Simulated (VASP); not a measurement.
# Al2O3 (R-3c) in VASP: relaxation of shape and atoms at fixed volume with r2SCAN

Aim: the relaxation of shape and atoms at fixed volume of Al2O3 with r2SCAN.

All numbers are computed with VASP 6.6.1; they aren't measurements. Logs are shortened: lines on timing, memory, paths and dates and some standing lists are left out, and cuts for length are marked.

## (1) The cell of the first run

The structure is trigonal, space group R-3c (No. 167). The conventional cell has a = 4.851 Å, b = 4.851 Å, c = 13.259 Å, α = 90.00°, β = 90.00°, γ = 120.00°. Within 2.5 Å of Al (site symmetry 3) lie 6 O at 1.89 to 2.01 Å. O (site symmetry 2) has 4 Al at 1.89 to 2.01 Å and 8 O at 2.57 to 2.78 Å within 2.8 Å.

## (2) Relaxation of shape and atoms at fixed volume, r2SCAN (9.01 Å³/atom)

POSCAR reads:

```
Al2O3
1.0
    2.4253066150      1.4002514270      4.4197407288
   -2.4253066150      1.4002514270      4.4197407288
    0.0000000000     -2.8005028541      4.4197407287
Al O
4 6
Direct
    0.3519716567      0.3519716567      0.3519716567
    0.1480283433      0.1480283433      0.1480283433
    0.6480283433      0.6480283433      0.6480283433
    0.8519716567      0.8519716567      0.8519716567
    0.5560828341      0.9439171659      0.2500000000
    0.2500000000      0.5560828341      0.9439171659
    0.9439171659      0.2500000000      0.5560828341
    0.4439171659      0.0560828341      0.7500000000
    0.7500000000      0.4439171659      0.0560828341
    0.0560828341      0.7500000000      0.4439171659
```

INCAR.step1 reads:

```
PREC = Accurate ; ENCUT = 600
ISMEAR = 0 ; SIGMA = 0.02
LREAL = False ; LASPH = True
NELM = 100 ; GGA = PE
ALGO = Normal ; EDIFF = 1E-4
LWAVE = True ; LCHARG = False
```

INCAR.step2 reads:

```
PREC = Accurate ; ENCUT = 600
EDIFF = 1E-6 ; ISMEAR = 0
SIGMA = 0.02 ; LREAL = False
LASPH = True ; NELM = 100
ALGO = Normal ; ISIF = 4
LWAVE = False ; LCHARG = False
METAGGA = R2SCAN ; LMIXTAU = True
IBRION = 2 ; NSW = 50
EDIFFG = -0.01 ; ISTART = 1
```

KPOINTS reads:

```
regular mesh
0
Gamma
  6 6 6
```

Potentials or basis: VASP PAW PBE potentials, release 64 (Al, O).

Run with:

```console
cat potpaw_PBE.64/Al/POTCAR potpaw_PBE.64/O/POTCAR > POTCAR
cp INCAR.step1 INCAR
mpirun -np 1 vasp_std > vasp.out
cp INCAR.step2 INCAR
mpirun -np 1 vasp_std > vasp.out
```

OUTCAR:

```text
PREC = Accurate
   ENCUT = 600
   EDIFF = 1E-6
   ISMEAR = 0
   LREAL = False
   LASPH = True
   NELM = 100
   ISIF = 4
   METAGGA = R2SCAN
   IBRION = 2
   NSW = 50
   EDIFFG = -0.01
   ISTART = 1

 ion  position               nearest neighbor table
   1  0.352  0.352  0.352-   8 1.89  10 1.89   9 1.89   6 2.01   5 2.01   7 2.01   2 2.70   3 2.84
                             3 2.84   3 2.84   2 3.28   2 3.28   2 3.28
   2  0.148  0.148  0.148-   8 1.89   9 1.89  10 1.89   7 2.01   5 2.01   6 2.01   1 2.70   4 2.84
                             4 2.84   4 2.84   1 3.28   1 3.28   1 3.28
   3  0.648  0.648  0.648-   5 1.89   7 1.89   6 1.89   9 2.01   8 2.01  10 2.01   4 2.70   1 2.84
                             1 2.84   1 2.84   4 3.28   4 3.28   4 3.28
   4  0.852  0.852  0.852-   5 1.89   6 1.89   7 1.89  10 2.01   8 2.01   9 2.01   3 2.70   2 2.84
                             2 2.84   2 2.84   3 3.28   3 3.28   3 3.28
   5  0.556  0.944  0.250-   3 1.89   4 1.89   1 2.01   2 2.01
   6  0.250  0.556  0.944-   4 1.89   3 1.89   1 2.01   2 2.01
   7  0.944  0.250  0.556-   3 1.89   4 1.89   2 2.01   1 2.01
   8  0.444  0.056  0.750-   1 1.89   2 1.89   3 2.01   4 2.01
   9  0.750  0.444  0.056-   2 1.89   1 1.89   3 2.01   4 2.01
  10  0.056  0.750  0.444-   1 1.89   2 1.89   4 2.01   3 2.01

  LATTYP: Found a trigonal (rhomboedric) cell.
 ALAT       =     5.2322962784
 COS(alpha) =     0.5702868516

  Lattice vectors:

 A1 = (   2.4253066150,   1.4002514270,   4.4197407288)
 A2 = (  -2.4253066150,   1.4002514270,   4.4197407288)
 A3 = (   0.0000000000,  -2.8005028541,   4.4197407287)

Analysis of symmetry for initial positions (statically):
=====================================================================
 Subroutine PRICEL returns:
 Original cell was already a primitive cell.

 Routine SETGRP: Setting up the symmetry group for a
 trigonal (rhombohedral) supercell.

 Subroutine GETGRP returns: Found 12 space group operations
 (whereof  6 operations were pure point group operations)
 out of a pool of 12 trial point group operations.

The static configuration has the point symmetry S_6 .
 The point group associated with its full space group is D_3d.

Analysis of symmetry for dynamics (positions and initial velocities):
=====================================================================
[... 201 lines left out ...]
      0.00000     -0.00000      1.96274         0.000000     -0.000000      0.002920
      0.00000     -0.00000      8.59235         0.000000     -0.000000      0.002920
      0.00000     -0.00000     11.29648         0.000000      0.000000     -0.002920
     -0.94062      1.40025      7.73455        -0.047373     -0.000000      0.000000
     -0.74234     -1.51472      7.73455         0.023687     -0.041027     -0.000000
      1.68296      0.11447      7.73455         0.023687      0.041027      0.000000
      0.94062     -1.40025      5.52468         0.047373     -0.000000     -0.000000
      0.74234      1.51472      5.52468        -0.023687      0.041027      0.000000
     -1.68296     -0.11447      5.52468        -0.023687     -0.041027     -0.000000
 -----------------------------------------------------------------------------------
    total drift:                                0.000000     -0.000000      0.000000

  FREE ENERGIE OF THE ION-ELECTRON SYSTEM (eV)
  ---------------------------------------------------
  free  energy   TOTEN  =       -96.0604937243 eV

  energy  without entropy=      -96.0604937243  energy(sigma->0) =      -96.06049372

--------------------------------------- Ionic step        2  -------------------------------------------

 number of electron      47.9999994 magnetization

 Free energy of the ion-electron system (eV)
  ---------------------------------------------------
  ext. energy  EPLUGINS =         0.00000000
  ---------------------------------------------------
  free energy    TOTEN  =       -96.06083831 eV

  energy without entropy =      -96.06083831  energy(sigma->0) =      -96.06083831

 E-fermi :   5.1559     XC(G=0): -11.9287

 val. band max:        5.0756015460   @ k =   0.0000   0.0000   0.0000
 cond. band min:      11.5118781947   @ k =   0.0000   0.0000   0.0000
 fundamental gap:      6.4362766487
 Fermi energy:         5.1559418725

 k-point     1 :       0.0000    0.0000    0.0000
  band No.  band energies     occupation
      1     -14.6708      2.00000
      2     -12.6061      2.00000
      3     -12.3478      2.00000
      4     -12.3478      2.00000
      5     -12.0583      2.00000
      6     -12.0583      2.00000
[... 781 lines left out ...]
     29      16.0504      0.00000
     30      16.8238      0.00000

 [... further k-points ...]

------------------------ aborting loop because EDIFF is reached ----------------------------------------

  FORCE on cell =-STRESS in cart. coord.  units (eV):
  Direction    XX          YY          ZZ          XY          YZ          ZX
  --------------------------------------------------------------------------------------
  -------------------------------------------------------------------------------------
  Total       -7.9178617     -7.9178617     -7.9908765      0.0000000     -0.0000000     -0.0000000
  in kB     -140.8632727   -140.8632727   -142.1622472      0.0000000     -0.0000000     -0.0000000
  external PRESSURE =    -141.2962642 kB  Pullay stress =       0.0000000 kB

 VOLUME and BASIS-vectors are now :
 -----------------------------------------------------------------------------
  energy-cutoff  :      600.00
  volume of cell :       90.06
      direct lattice vectors                 reciprocal lattice vectors
     2.424466427  1.399766344  4.422804543     0.206230944  0.119067491  0.075366960
    -2.424466427  1.399766344  4.422804543    -0.206230944  0.119067491  0.075366960
    -0.000000000 -2.799532688  4.422804543     0.000000000 -0.238134982  0.075366960

 POSITION                                       TOTAL-FORCE (eV/Angst)
 -----------------------------------------------------------------------------------
     -0.00000     -0.00000      4.66996        -0.000000      0.000000     -0.005137
     -0.00000     -0.00000      1.96424        -0.000000     -0.000000      0.005137
     -0.00000     -0.00000      8.59845        -0.000000     -0.000000      0.005137
     -0.00000     -0.00000     11.30417        -0.000000      0.000000     -0.005137
     -0.94258      1.39977      7.73991         0.004391     -0.000000     -0.000000
     -0.74095     -1.51618      7.73991        -0.002196      0.003803      0.000000
      1.68352      0.11641      7.73991        -0.002196     -0.003803     -0.000000
      0.94258     -1.39977      5.52851        -0.004391     -0.000000     -0.000000
      0.74095      1.51618      5.52851         0.002196     -0.003803     -0.000000
     -1.68352     -0.11641      5.52851         0.002196      0.003803      0.000000
 -----------------------------------------------------------------------------------
    total drift:                                0.000000     -0.000000      0.000000

  FREE ENERGIE OF THE ION-ELECTRON SYSTEM (eV)
  ---------------------------------------------------
  free  energy   TOTEN  =       -96.0608383063 eV

  energy  without entropy=      -96.0608383063  energy(sigma->0) =      -96.06083831

 reached required accuracy - stopping structural energy minimisation
```

OUTCAR.step1:

```text
PREC = Accurate
   ENCUT = 600
   ISMEAR = 0
   LREAL = False
   LASPH = True
[... 1051 lines left out ...]
      1.68296      0.11447      7.73455         0.006415      0.011112      0.000000
      0.94062     -1.40025      5.52468         0.012831     -0.000000     -0.000000
      0.74234      1.51472      5.52468        -0.006415      0.011112      0.000000
     -1.68296     -0.11447      5.52468        -0.006415     -0.011112     -0.000000
 -----------------------------------------------------------------------------------
    total drift:                                0.000000     -0.000000      0.000000

  FREE ENERGIE OF THE ION-ELECTRON SYSTEM (eV)
  ---------------------------------------------------
  free  energy   TOTEN  =       -74.7857246279 eV

  energy  without entropy=      -74.7857246279  energy(sigma->0) =      -74.78572463
```

OSZICAR.step1:

```text
N       E                     dE             d eps       ncg     rms          rms(c)
DAV:   1     0.280659463545E+03    0.28066E+03   -0.27707E+04  1920   0.170E+03
DAV:   2    -0.666851015247E+02   -0.34734E+03   -0.33563E+03  2526   0.328E+02
DAV:   3    -0.825205720943E+02   -0.15835E+02   -0.15783E+02  2298   0.775E+01
DAV:   4    -0.826749973447E+02   -0.15443E+00   -0.15421E+00  2304   0.854E+00
DAV:   5    -0.826771908284E+02   -0.21935E-02   -0.21932E-02  2226   0.103E+00    0.172E+01
DAV:   6    -0.747338728988E+02    0.79433E+01   -0.36170E+01  2232   0.330E+01    0.592E+00
DAV:   7    -0.747647991508E+02   -0.30926E-01   -0.65553E-01  2244   0.471E+00    0.319E+00
DAV:   8    -0.747793841426E+02   -0.14585E-01   -0.72386E-02  2244   0.237E+00    0.679E-01
DAV:   9    -0.747850897144E+02   -0.57056E-02   -0.13332E-02  2292   0.770E-01    0.299E-01
DAV:  10    -0.747857887531E+02   -0.69904E-03   -0.11666E-03  2262   0.227E-01    0.692E-02
DAV:  11    -0.747857246279E+02    0.64125E-04   -0.57752E-04  2278   0.140E-01
   1 F= -.74785725E+02 E0= -.74785725E+02  d E =-.110880E-12
```

It took 9.8 min on 1 thread of Intel Xeon 6975P-C, shared host; peak memory 0.33 GiB.

What came out:

```
Free energy                  : -96.0608 eV
Energy gained by relaxing    : 0.0 meV/atom
Ionic steps                  : 2
Pressure after relaxing      : -14.1 GPa
Largest force after relaxing : 0.005 eV/Å
Band gap on the k mesh       : 6.44 eV
```

Forces in eV/Å, atoms in the order of the input:
```
Al   0.000  0.000 -0.005
Al   0.000  0.000  0.005
Al   0.000  0.000  0.005
Al   0.000  0.000 -0.005
O    0.004  0.000  0.000
O   -0.002  0.004  0.000
O   -0.002 -0.004  0.000
O   -0.004  0.000  0.000
O    0.002 -0.004  0.000
O    0.002  0.004  0.000
```

Stress tensor (GPa, compression positive):
```
-14.09   0.00   0.00
  0.00 -14.09   0.00
  0.00   0.00 -14.22
```

The path:
| step | energy change (eV) | largest force (eV/Å) | pressure (GPa) | volume (Å³) |
| --- | --- | --- | --- | --- |
| 1 | 0.0000 | 0.0474 | -14.16 | 90.06 |
| 2 | -0.0003 | 0.0051 | -14.13 | 90.06 |

Final structure:
```xyz
10
Lattice="2.4245 1.3998 4.4228 -2.4245 1.3998 4.4228 0.0000 -2.7995 4.4228" Properties=species:S:1:pos:R:3 pbc="T T T"
Al    0.0000    0.0000    4.6700
Al    0.0000    0.0000    1.9642
Al    0.0000    0.0000    8.5984
Al    0.0000    0.0000   11.3042
O    -0.9426    1.3998    7.7399
O    -0.7409   -1.5162    7.7399
O     1.6835    0.1164    7.7399
O     0.9426   -1.3998    5.5285
O     0.7409    1.5162    5.5285
O    -1.6835   -0.1164    5.5285
```

Caveat: the PAW data sets were made with another functional, which shifts forces and pressure a little.
